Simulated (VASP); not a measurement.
# Co (Pm-3m) in VASP: a series of runs

Runs on Co. Level: PBE. Tasks: single point.

Everything below comes from runs of VASP 6.6.1. Logs are shortened: lines on timing, memory, paths and dates and some standing lists are left out, and cuts for length are marked.

## 1. The cell of the first run

Symmetry: Pm-3m, No. 221, cubic system. The conventional cell has a = 2.315 Å, b = 2.315 Å, c = 2.315 Å, α = 90.00°, β = 90.00°, γ = 90.00°. Within 3.1 Å of Co (site symmetry m-3m) lie 6 Co at 2.31 Å.

## 2. Single point, PBE (volume scaled by 1.04)

INCAR reads:

```
SYSTEM = Co
ALGO     = Normal         ! electronic algorithm
EDIFF    = 1E-6           ! SCF threshold, eV
ENCUT    = 520            ! plane-wave cutoff, eV
GGA      = PE             ! functional
ISIF     = 2              ! what is computed and relaxed
ISMEAR   = -1             ! smearing method
LASPH    = .True.         ! aspherical terms in the spheres
LCHARG   = .False.        ! write CHGCAR
LREAL    = .False.        ! projectors in reciprocal space
LWAVE    = .False.        ! write WAVECAR
NBANDS   = 10             ! bands
NELM     = 80             ! most SCF steps
PREC     = Accurate       ! precision mode
SIGMA    = 0.1            ! smearing width, eV
```

KPOINTS reads:

```
k-points
0
Gamma
  15 15 15
  0 0 0
```

POSCAR reads:

```
Co
1.0
    2.3149388632      0.0000000000      0.0000000000
    0.0000000000      2.3149388632      0.0000000000
    0.0000000000      0.0000000000      2.3149388632
Co
1
Direct
    0.0000000000      0.0000000000      0.0000000000
```

Potentials or basis: VASP PAW PBE potentials, release 64 (Co).

Command:

```
cat potpaw_PBE.64/Co/POTCAR > POTCAR
mpirun -np 1 vasp_std > vasp.out
```

OUTCAR:

```text
SYSTEM = Co
   EDIFF = 1E-6
   ENCUT = 520
   GGA = PE
   ISIF = 2
   ISMEAR = -1
   LASPH = .True.
   LREAL = .False.
   NELM = 80
   PREC = Accurate

 ion  position               nearest neighbor table
   1  0.000  0.000  0.000-

  LATTYP: Found a simple cubic cell.
 ALAT       =     2.3149388632

  Lattice vectors:

 A1 = (   2.3149388632,   0.0000000000,   0.0000000000)
 A2 = (   0.0000000000,   2.3149388632,   0.0000000000)
 A3 = (   0.0000000000,   0.0000000000,   2.3149388632)

Analysis of symmetry for initial positions (statically):
=====================================================================
 Subroutine PRICEL returns:
 Original cell was already a primitive cell.

 Routine SETGRP: Setting up the symmetry group for a
 simple cubic supercell.

 Subroutine GETGRP returns: Found 48 space group operations
 (whereof 48 operations were pure point group operations)
 out of a pool of 48 trial point group operations.

The static configuration has the point symmetry O_h .

Analysis of symmetry for dynamics (positions and initial velocities):
=====================================================================
 Subroutine PRICEL returns:
 Original cell was already a primitive cell.

 Routine SETGRP: Setting up the symmetry group for a
 simple cubic supercell.

 Subroutine GETGRP returns: Found 48 space group operations
 (whereof 48 operations were pure point group operations)
 out of a pool of 48 trial point group operations.

The dynamic configuration has the point symmetry O_h .

 Subroutine INISYM returns: Found 48 space group operations
 (whereof 48 operations are pure point group operations),
 and found     1 'primitive' translations

----------------------------------------------------------------------------------------

                                     Primitive cell

  volume of cell :      12.4056

  direct lattice vectors                    reciprocal lattice vectors
     2.314938863  0.000000000  0.000000000     0.431976851  0.000000000  0.000000000
     0.000000000  2.314938863  0.000000000     0.000000000  0.431976851  0.000000000
     0.000000000  0.000000000  2.314938863     0.000000000  0.000000000  0.431976851

  length of vectors
     2.314938863  2.314938863  2.314938863     0.431976851  0.431976851  0.431976851

  position of ions in fractional coordinates (direct lattice)
     0.000000000  0.000000000  0.000000000

  ion indices of the primitive-cell ions
   primitive index   ion index
                 1           1

----------------------------------------------------------------------------------------

 KPOINTS: k-points

Automatic generation of k-mesh.
 Grid dimensions read from file:
 generate k-points for:   15   15   15

 Generating k-lattice:

  Cartesian coordinates                     Fractional coordinates (reciprocal lattice)
     0.028798457  0.000000000  0.000000000     0.066666667  0.000000000  0.000000000
     0.000000000  0.028798457  0.000000000     0.000000000  0.066666667  0.000000000
     0.000000000  0.000000000  0.028798457     0.000000000  0.000000000  0.066666667

  Length of vectors
     0.028798457  0.028798457  0.028798457

  Shift w.r.t. Gamma in fractional coordinates (k-lattice)
     0.000000000  0.000000000  0.000000000

 Subroutine IBZKPT returns following result:
 ===========================================

 Found    120 irreducible k-points:

 Following reciprocal coordinates:
            Coordinates               Weight
  0.000000  0.000000  0.000000      1.000000
  0.066667  0.000000  0.000000      6.000000
  0.133333  0.000000  0.000000      6.000000
  0.200000  0.000000  0.000000      6.000000
  0.266667  0.000000  0.000000      6.000000
  0.333333  0.000000  0.000000      6.000000
[... 16 lines left out ...]
  0.266667  0.200000  0.000000     24.000000
  0.333333  0.200000  0.000000     24.000000
 [... further k-points ...]
   k-points           NKPTS =    120   k-points in BZ     NKDIM =    120   number of bands    NBANDS=     10
   number of dos      NEDOS =    301   number of ions     NIONS =      1
   total plane-waves  NPLWV =   5832
   dimension x,y,z NGX =    18 NGY =   18 NGZ =   18
   dimension x,y,z NGXF=    36 NGYF=   36 NGZF=   36
   ions per type =               1
   NGX,Y,Z   is equivalent  to a cutoff of  12.93, 12.93, 12.93 a.u.
   NGXF,Y,Z  is equivalent  to a cutoff of  25.85, 25.85, 25.85 a.u.
 SYSTEM =  Co
   PREC   = accura    normal or accurate (medium, high low for compatibility)
   ISTART =      0    job   : 0-new  1-cont  2-samecut
   ICHARG =      2    charge: 1-file 2-atom 10-const
   ISPIN  =      1    spin polarized calculation?
   LNONCOLLINEAR =      F non collinear calculations
   LSORBIT =      F    spin-orbit coupling
   LASPH  =      T    aspherical Exc in radial PAW
   ENCUT  =  520.0 eV  38.22 Ry    6.18 a.u.   4.30  4.30  4.30*2*pi/ulx,y,z
   NELM   =     80;   NELMIN=  2; NELMDL= -5     # of ELM steps
   EDIFF  = 0.1E-05   stopping-criterion for ELM
   LREAL  =      F    real-space projection
[... 7 lines left out ...]
   TEBEG  =    0.0;   TEEND  =   0.0 temperature during run
   PSTRESS=    0.0 pullay stress
   NELECT =       9.0000    total number of electrons
   NUPDOWN=      -1.0000    fix difference up-down
   EMIN   =  10.00;   EMAX   =-10.00  energy-range for DOS
   EFERMI =   0.00;   METHOD = LEGACY
   ISMEAR =    -1;   SIGMA  =   0.10  broadening in eV -4-tet -1-fermi 0-gaus
   EFERMI_NEDOS =   21; number of points for ismear=-14 and -15
   IALGO  =     38    algorithm
   IMIX   =      4    mixing-type and parameters
     AMIX     =   0.40;   BMIX     =  1.00
     AMIX_MAG =   1.60;   BMIX_MAG =  1.00
  volume/ion in A,a.u.               =      12.41        83.72
  Fermi-wavevector in a.u.,A,eV,Ry     =   1.471012  2.779809 29.441314  2.163876
  Thomas-Fermi vector in A             =   2.586199
   LORBIT       =      0    0 simple, 1 ext, 2 COOP (PROOUT), +10 PAW based schemes
   GGA     = PE    functional components
   LHFCALC =     F    Hartree Fock is set to
   AEXX    =    0.0000 exact exchange contribution
   IVDW    =     0    specifies the selected vdW correction
   LEPSILON=     F    determine dielectric tensor
   LRPA    =     F    only Hartree local field effects (RPA)
 non-spin polarized calculation
  energy-cutoff  :      520.00
  volume of cell :       12.41
 maximum number of plane-waves:       343
 NGX is ok and might be reduce to    18
   NGX =  9   NGY =  9   NGZ =  9

 number of electron       9.0000011 magnetization

 Free energy of the ion-electron system (eV)
  ---------------------------------------------------
  ext. energy  EPLUGINS =         0.00000000
  ---------------------------------------------------
  free energy    TOTEN  =        -6.04092898 eV

  energy without entropy =       -5.94030931  energy(sigma->0) =       -5.99061915

 E-fermi :   8.3989     XC(G=0): -12.5392

 val. band max:        8.3973203267   @ k =   0.2667   0.2000   0.1333
 cond. band min:       8.3992315617   @ k =   0.2000   0.0667   0.0000
 fundamental gap:      0.0019112350
 Fermi energy:         8.3988872723

 k-point     1 :       0.0000    0.0000    0.0000
  band No.  band energies     occupation
      1       0.4485      2.00000
      2       5.0175      2.00000
      3       5.0175      2.00000
      4       8.8492      0.02191
      5       8.8492      0.02191
      6       8.8492      0.02191
      7      28.1867      0.00000
      8      28.1867      0.00000
      9      28.1867      0.00000
     10      32.1211      0.00000

 k-point     2 :       0.0667    0.0000    0.0000
  band No.  band energies     occupation
      1       0.5834      2.00000
      2       5.0386      2.00000
      3       5.0852      2.00000
      4       8.7902      0.03919
      5       8.7902      0.03919
      6       8.8539      0.02092
      7      26.5145      0.00000
      8      28.3741      0.00000
      9      28.3741      0.00000
     10      32.1287      0.00000

 k-point     3 :       0.1333    0.0000    0.0000
  band No.  band energies     occupation
      1       0.9793      2.00000
      2       5.0986      2.00000
      3       5.2818      2.00000
      4       8.6265      0.18631
      5       8.6265      0.18631
      6       8.8671      0.01834
      7      23.7688      0.00000
      8      28.9237      0.00000
      9      28.9237      0.00000
     10      32.1516      0.00000

 k-point     4 :       0.2000    0.0000    0.0000
  band No.  band energies     occupation
      1       1.6092      2.00000
      2       5.1882      2.00000
      3       5.5889      2.00000
      4       8.3932      1.02855
      5       8.3932      1.02855
      6       8.8867      0.01511
      7      21.0205      0.00000
      8      29.8017      0.00000
      9      29.8017      0.00000
     10      32.1889      0.00000
[... 222 lines left out ...]
 k-point    22 :       0.2000    0.2000    0.0000
  band No.  band energies     occupation
      1       2.6794      2.00000
      2       5.5209      2.00000
      3       6.0242      2.00000
      4       7.9753      1.97148
      5       8.3992      0.99821
      6       8.5039      0.51849
      7      21.3514      0.00000
      8      23.0994      0.00000
      9      31.3580      0.00000
     10      33.6776      0.00000

 k-point    23 :       0.2667    0.2000    0.0000
  band No.  band energies     occupation
      1       3.3852      2.00000
      2       5.6323      2.00000
      3       6.3686      2.00000
      4       7.8822      1.98866
      5       8.1948      1.77005
      6       8.4962      0.54837
      7      19.2940      0.00000
      8      23.4121      0.00000
      9      32.4814      0.00000
     10      33.9173      0.00000

 k-point    24 :       0.3333    0.2000    0.0000
  band No.  band energies     occupation
      1       4.1202      2.00000
      2       5.7058      2.00000
      3       6.5532      2.00000
      4       7.9729      1.97214
      5       8.1809      1.79687
      6       8.5237      0.44614
      7      16.9847      0.00000
      8      24.3915      0.00000
      9      32.8849      0.00000
     10      33.8408      0.00000

 [... further k-points ...]
[... 5 lines left out ...]
  --------------------------------------------------------------------------------------
  -------------------------------------------------------------------------------------
  Total       -0.5422526     -0.5422526     -0.5422526      0.0000000      0.0000000      0.0000000
  in kB      -70.0315374    -70.0315374    -70.0315374      0.0000000      0.0000000      0.0000000
  external PRESSURE =     -70.0315374 kB  Pullay stress =       0.0000000 kB

 VOLUME and BASIS-vectors are now :
 -----------------------------------------------------------------------------
  energy-cutoff  :      520.00
  volume of cell :       12.41
      direct lattice vectors                 reciprocal lattice vectors
     2.314938863  0.000000000  0.000000000     0.431976851  0.000000000  0.000000000
     0.000000000  2.314938863  0.000000000     0.000000000  0.431976851  0.000000000
     0.000000000  0.000000000  2.314938863     0.000000000  0.000000000  0.431976851

 POSITION                                       TOTAL-FORCE (eV/Angst)
 -----------------------------------------------------------------------------------
      0.00000      0.00000      0.00000         0.000000      0.000000      0.000000
 -----------------------------------------------------------------------------------
    total drift:                               -0.000000      0.000000      0.000000

  FREE ENERGIE OF THE ION-ELECTRON SYSTEM (eV)
  ---------------------------------------------------
  free  energy   TOTEN  =        -6.0409289835 eV

  energy  without entropy=       -5.9403093125  energy(sigma->0) =       -5.99061915
```

Run time: 19 s. Hardware: 1 thread of Intel Xeon 8259CL, shared host; peak memory 0.13 GiB.

What came out:

| Property | Result |
| --- | --- |
| Free energy | -6.0409 eV |
| Pressure | -7.0 GPa |

Caveat: the run has no spin polarisation. Spin polarisation is off, so any magnetic state and its effect on volume and gap are missing.

(Part 1 of 2 ends here.)
